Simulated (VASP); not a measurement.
Here is a VASP 6.6.1 calculation.

The input POSCAR:

```
SnO2
1.0
    4.7604949051      0.0000000000      0.0000000000
    0.0000000000      4.7604949051      0.0000000000
    0.0000000000      0.0000000000      3.2001628086
Sn O
2 4
Direct
    0.0000000000      0.0000000000      0.0000000000
    0.5000000000      0.5000000000      0.5000000000
    0.3058809152      0.3058809152      0.0000000000
    0.1941190848      0.8058809152      0.5000000000
    0.6941190848      0.6941190848      0.0000000000
    0.8058809152      0.1941190848      0.5000000000
```

Contents of INCAR.step1:

```
SYSTEM = SnO2
PREC = Accurate ; ENCUT = 520
EDIFF = 1E-5 ; ISMEAR = 0
SIGMA = 0.01 ; LREAL = .False.
LASPH = .True. ; NELM = 80
ALGO = Normal ; ISIF = 2
LWAVE = .True. ; LCHARG = .False.
NBANDS = 35 ; GGA = PE
KPAR = 4
```

The input INCAR.step2:

```
SYSTEM = SnO2
PREC = Accurate ; ENCUT = 520
EDIFF = 1E-7 ; ISMEAR = 0
SIGMA = 0.01 ; LREAL = .False.
LASPH = .True. ; NELM = 80
ALGO = Normal ; ISIF = 2
LWAVE = .False. ; LCHARG = .False.
GGA = PE ; LHFCALC = .True.
HFSCREEN = 0.2079 ; PRECFOCK = Fast
NBANDS = 35 ; ISTART = 1
KPAR = 4
```

The input KPOINTS:

```
Automatic mesh
0
Gamma
  4 4 4
  0 0 0
```

Potentials or basis: VASP PAW PBE potentials, release 64 (Sn_d, O).

Launch:

```sh
$ cat potpaw_PBE.64/Sn_d/POTCAR potpaw_PBE.64/O/POTCAR > POTCAR
$ cp INCAR.step1 INCAR
$ mpirun -np 4 vasp_std > vasp.out
$ cp INCAR.step2 INCAR
$ mpirun -np 4 vasp_std > vasp.out
```

(1) What does it give for the largest force?

(2) Estimate the pressure.

Results:

(1) 0.041 eV/Å.

(2) -0.7 GPa.

Caveat: the k points lie up to 0.49 Å⁻¹ apart; the PAW data sets were made with another functional, which shifts forces and pressure a little.

Timing: the HSE06 single point behind this (6 atoms in its input) took 22 min on 4 MPI ranks of Intel Xeon Platinum 8259CL (Skylake/Cascade Lake). The host was shared with other jobs, which can slow a run.
